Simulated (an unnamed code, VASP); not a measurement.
**Te2I3: VASP beside the unnamed code**

```xyz
5
Lattice="4.4278 2.5564 3.2056 -4.4278 2.5564 3.2056 0.0000 -5.1128 3.2056" Properties=species:S:1:pos:R:3 pbc="T T T"
Te    0.0000    0.0000    3.1691
Te    0.0000    0.0000    6.4478
I     2.2139    1.2782    1.6028
I    -2.2139    1.2782    1.6028
I     0.0000   -2.5564    1.6028
```

Change from the starting cell: species swapped into the Ni3Se2 type (R32, No. 155).

Alike in both runs: task relaxation of cell and atoms; functional PBE; k mesh 6 × 6 × 6; occupations gaussian, width 0.1 eV; no spin polarisation.

|  | VASP | unnamed code |
| --- | --- | --- |
| version | VASP 6.6.1 | unnamed code |
| potentials or method | VASP PAW PBE potentials, release 64 (Te, I) | scalar-relativistic, plane waves, PAW |
| plane-wave cutoff (eV) | 600 | 420 |
| valence electrons in the cell | 33 | 83 |

|  | VASP | unnamed code | unnamed code less VASP |
| --- | --- | --- | --- |
| gap on the k mesh at the Fermi level, each at its own relaxed structure (eV) | none | none | - |
| relaxed volume (Å³/atom) | 43.53 | 43.45 | -0.083 |
| relaxed length of the cell vector where the two differ most in proportion (Å) | 6.035 | 6.031 | -0.0042 |

A gap of «none» marks a metal or a gap that the smearing closes. VASP's potentials hold 33 valence electrons a cell and the unnamed code's 83, so a difference there can come from the potentials and not from the codes.

Spin-orbit coupling is off throughout.

Run times:

|  | VASP | unnamed code |
| --- | --- | --- |
| wall time | not given | 38 s |
| run on | 1 core | 1 thread |
| processor | Intel Xeon 8481C | Intel Xeon 6975P-C (Granite Rapids) |
| launch command | `mpirun -np 1 vasp_std > vasp.out` | `dft run input.yaml --threads 1 --pin off --max-ram 2560MiB --backend cpu --events-out ev --progress --plain --runs-dir out` |

Each run was timed once on a shared host, so it is rough. The unnamed code's time covers its whole relaxation, of 4 steps. The unnamed code was a development build. These times show the scale of the cost.
